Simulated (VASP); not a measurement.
Write the native input for VASP 6.6.1 that does the following.

| Item | Value |
| --- | --- |
| Task | relaxation of shape and atoms at fixed volume |
| Functional | PBE |
| Potentials or basis | VASP PAW PBE potentials, release 64 (Be, Zn, Te) |
| Cutoff | 600 eV |
| k mesh | 6 × 6 × 4 |
| Occupations | gaussian, width 0.02 eV |
| Spin | no spin polarisation |
| Dipole correction | no |
| Further INCAR settings | ALGO = Normal; EDIFF = 1e-07; IBRION = 2; EDIFFG = -0.01; NSW = 50; ISIF = 4 |

The structure of BeZn2Te3 lies in POSCAR:

```
BeZn2Te3
1.0
    4.1157508523      0.0000000000      0.0000000000
   -2.0578754261      3.5643447937      0.0000000000
    0.0000000000      0.0000000000     10.1280439281
Be Zn Te
1 2 3
Direct
    0.3333333333      0.6666666667      0.6660175480
    0.0000000000      0.0000000000      0.9945628620
    0.6666666667      0.3333333333      0.3423578634
    0.3333333333      0.6666666667      0.9009855746
    0.6666666667      0.3333333333      0.5975373922
    0.0000000000      0.0000000000      0.2485387596
```

One way to write it, as run:

INCAR

```
SYSTEM = BeZn2Te3
PREC = Accurate ; ENCUT = 600
EDIFF = 1E-7 ; ISMEAR = 0
SIGMA = 0.02 ; LREAL = .FALSE.
LASPH = .TRUE. ; NELM = 120
ALGO = Normal ; ISIF = 4
LWAVE = .FALSE. ; LCHARG = .FALSE.
GGA = PE ; IBRION = 2
NSW = 50 ; EDIFFG = -0.01
GGA_COMPAT = .FALSE. ; NELMIN = 4
```

KPOINTS

```
regular mesh
0
G
  6 6 4
  0 0 0
```

Potentials or basis: VASP PAW PBE potentials, release 64 (Be, Zn, Te).

Command:

```console
$ cat potpaw_PBE.64/Be/POTCAR potpaw_PBE.64/Zn/POTCAR potpaw_PBE.64/Te/POTCAR > POTCAR
$ mpirun -np 1 vasp_std > vasp.out
```

Results of the run:

The energy gained by relaxing is 0.1 meV/atom. The ionic steps are 5. The pressure after relaxing is 5.6 GPa, the largest force after relaxing is 0.007 eV/Å and the band gap on the k mesh is 1.82 eV (least direct gap 2.01 eV).

Caveat: spin-orbit coupling is left out, which moves the levels of the heavy elements.

It took 8.5 min on 1 thread of Oxide Virtual Turin-like Processor, on a shared host, peak memory 0.36 GiB.
